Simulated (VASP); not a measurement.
Write the native input for VASP 6.6.1 that does the following.

```
Task                   : single point
Functional             : PBE
Potentials or basis    : VASP PAW PBE potentials, release 64 (Ga_d, As)
Cutoff                 : 500 eV
k mesh                 : 12 × 12 × 12
Occupations            : gaussian, width 0.01 eV
Spin                   : no spin polarisation
Dipole correction      : no
Further INCAR settings : ALGO = Normal; EDIFF = 1e-06; NBANDS = 16
```

The structure of GaAs lies in POSCAR:

```
GaAs
1.0
    0.0000000000      2.8330850955      2.8330850955
    2.8330850955      0.0000000000      2.8330850955
    2.8330850955      2.8330850955      0.0000000000
Ga As
1 1
Direct
    0.0000000000      0.0000000000      0.0000000000
    0.2500000000      0.2500000000      0.2500000000
```

These files were run (other wordings do the same):

INCAR

```
PREC = Accurate
ENCUT = 500
EDIFF = 1E-6
ISMEAR = 0
SIGMA = 0.01
LREAL = F
LASPH = T
NELM = 120
ALGO = Normal
ISIF = 2
LWAVE = F
LCHARG = F
GGA = PE
NBANDS = 16
GGA_COMPAT = F
```

KPOINTS

```
regular mesh
0
Gamma
  12 12 12
```

Potentials or basis: VASP PAW PBE potentials, release 64 (Ga_d, As).

The run is started by

```bash
$ cat potpaw_PBE.64/Ga_d/POTCAR potpaw_PBE.64/As/POTCAR > POTCAR
$ mpirun -np 1 vasp_std > vasp.out
```

Results of the run:

- Pressure: 3.0 GPa
- Band gap on the k mesh: 0.47 eV

Caveat: semilocal functionals underestimate gaps, and a narrow one can read as zero.

It took 38 s on 1 thread of Intel(R) Xeon(R) Processor (Emerald Rapids) (shared host), peak memory 0.2 GiB.
